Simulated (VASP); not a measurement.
Wanted: the native input for a VASP 6.6.1 run.

```yaml
Task: single point
Functional: revPBE
Potentials_or_basis: VASP PAW PBE potentials, release 64 (Ta_pv)
Cutoff: 500 eV
k_mesh: 14 × 14 × 14
Occupations: fermi-dirac, width 0.05 eV
Spin: no spin polarisation
Dipole_correction: no
Further_INCAR_settings: ALGO = Normal; EDIFF = 1e-06; NBANDS = 12
```

The structure of Ta lies in POSCAR:

```
Ta
1.0
    0.0000000000      2.0971529810      2.0971529810
    2.0971529810      0.0000000000      2.0971529810
    2.0971529810      2.0971529810      0.0000000000
Ta
1
Direct
    0.0000000000      0.0000000000      0.0000000000
```

This isn't the form of Ta at room conditions, which is bcc.

These files were run (other wordings do the same):

INCAR

```
SYSTEM = Ta
  PREC = Accurate
  ENCUT = 500
  EDIFF = 1E-6
  ISMEAR = -1
  SIGMA = 0.05
  LREAL = .FALSE.
  LASPH = .TRUE.
  NELM = 120
  ALGO = Normal
  ISIF = 2
  LWAVE = .FALSE.
  LCHARG = .FALSE.
  GGA = RE
  NBANDS = 12
  GGA_COMPAT = .FALSE.
```

KPOINTS

```
Automatic mesh
0
G
  14 14 14
  0 0 0
```

Potentials or basis: VASP PAW PBE potentials, release 64 (Ta_pv).

Run with:

```sh
$ cat potpaw_PBE.64/Ta_pv/POTCAR > POTCAR
$ mpirun -np 1 vasp_std > vasp.out
```

Results of the run:

```
Pressure               : 6.5 GPa
Band gap on the k mesh : zero (an odd number of electrons rules out a gap without spin polarisation)
```

Caveat: the cell stands under pressure; the PAW data sets were made with another functional, which shifts forces and pressure a little; spin-orbit coupling is left out, which moves the levels of the heavy elements.

Wall time 11 s on 1 thread of Intel(R) Xeon(R) Processor (Emerald Rapids), on a shared host, peak memory 0.15 GiB.
